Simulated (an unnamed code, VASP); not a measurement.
One calculation of SnPt2Se3, two programs

```
Sn Pt Se
1.0
     2.21290    1.27762    8.24539
    -2.21290    1.27762    8.24539
     0.00000   -2.55523    8.24539
Sn Pt Se
1 2 3
Direct
  0.50000 0.50000 0.50000
  0.74597 0.74597 0.74597
  0.25403 0.25403 0.25403
  0.00000 0.00000 0.00000
  0.36647 0.36647 0.36647
  0.63353 0.63353 0.63353
```

Change from the starting cell: species swapped into the NaCu3Te2 type (R-3m, No. 166).

Alike in both runs: task single point; functional PBE; k mesh 6 × 6 × 6; occupations gaussian, width 0.1 eV; no spin polarisation.

|  | VASP | unnamed code |
| --- | --- | --- |
| version | VASP 6.6.1 | unnamed code |
| potentials or method | VASP PAW PBE potentials, release 64 (Sn_d, Pt, Se) | scalar-relativistic, plane waves, PAW |
| plane-wave cutoff (eV) | 520 | 420 |
| valence electrons in the cell | 52 | 98 |

VASP gave:

```
gap on the k mesh at the Fermi level (eV)                     : none
pressure (GPa)                                                : -0.8
traceless stress, the component that is largest in VASP (GPa) : -3.79
rms of the force components (eV/Å)                            : 0.772
```

Q: What did the unnamed code give for the same quantities?

A: gap on the k mesh at the Fermi level (eV): none; pressure (GPa): -0.8; traceless stress, the component that is largest in VASP (GPa): -3.79; rms of the force components (eV/Å): 0.770.

Atom by atom the forces differ by 0.002 eV/Å (rms over components). A gap of «none» marks a metal or a gap that the smearing closes. The functional is the same, so the differences come from potentials, cutoffs and numerics. VASP's potentials hold 52 valence electrons a cell and the unnamed code's 98, so a difference there can come from the potentials and not from the codes.

Neither program's run includes spin-orbit coupling.

How long it took:

- unnamed code: 28 s of wall time on 1 thread of an Intel Xeon at 2.5 GHz (Skylake/Cascade Lake), started by `dft run input.yaml --threads 1 --pin off --max-ram 2560MiB --backend cpu --events-out ev --progress --plain --runs-dir out`.

Each time is that of a single run on a host shared with other jobs, which can slow it. A run may also have computed things that aren't shown. The unnamed code was a development build. These times show the scale of the cost.
